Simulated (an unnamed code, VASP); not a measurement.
## Two plane-wave programs on KSi3I

```
K Si I
1.0
     3.79869    0.00000    0.00000
     0.00000    3.79869    0.00000
     0.00000    0.00000    9.02102
K Si I
1 3 1
Direct
  0.50000 0.50000 0.74278
  0.50000 0.00000 0.29729
  0.00000 0.50000 0.29729
  0.00000 0.00000 0.48191
  0.00000 0.00000 0.98113
```

Change from the starting cell: species swapped into the CeSiPt3 type (P4mm, No. 99).

Alike in both runs: functional PBE; k mesh 10 × 10 × 6; occupations gaussian, width 0.1 eV; no spin polarisation.

The unnamed code relaxed the structure, and its values are those at the end. VASP's run is a single point on that final structure, the one shown.

```csv
,VASP,unnamed code
version,VASP 6.6.1,unnamed code
potentials or method,"VASP PAW PBE potentials, release 64 (K_sv, Si, I)","scalar-relativistic, plane waves, PAW"
plane-wave cutoff (eV),520,420
valence electrons in the cell,28,38
```

```tsv
	VASP	unnamed code	unnamed code less VASP
gap on the k mesh at the Fermi level (eV)	none	none	-
pressure (GPa)	0.0	0.0	0.00
rms of the force components (eV/Å)	0.005	0.000	-0.0043
```

A gap of «none» marks a metal or a gap that the smearing closes. VASP's potentials hold 28 valence electrons a cell and the unnamed code's 38, so a difference there can come from the potentials and not from the codes.

Neither program's run includes spin-orbit coupling.

How long it took:

- unnamed code: 6.6 min of wall time on 1 thread of an Arm Neoverse V1, started by `dft run input.yaml --threads 1 --pin off --max-ram 2048MiB --backend cpu --events-out ev --progress --plain --runs-dir out`.

Each time is that of a single run on a host shared with other jobs, which can slow it. The unnamed code's time covers its whole relaxation, of 11 steps. The unnamed code was a development build. These times show the scale of the cost.
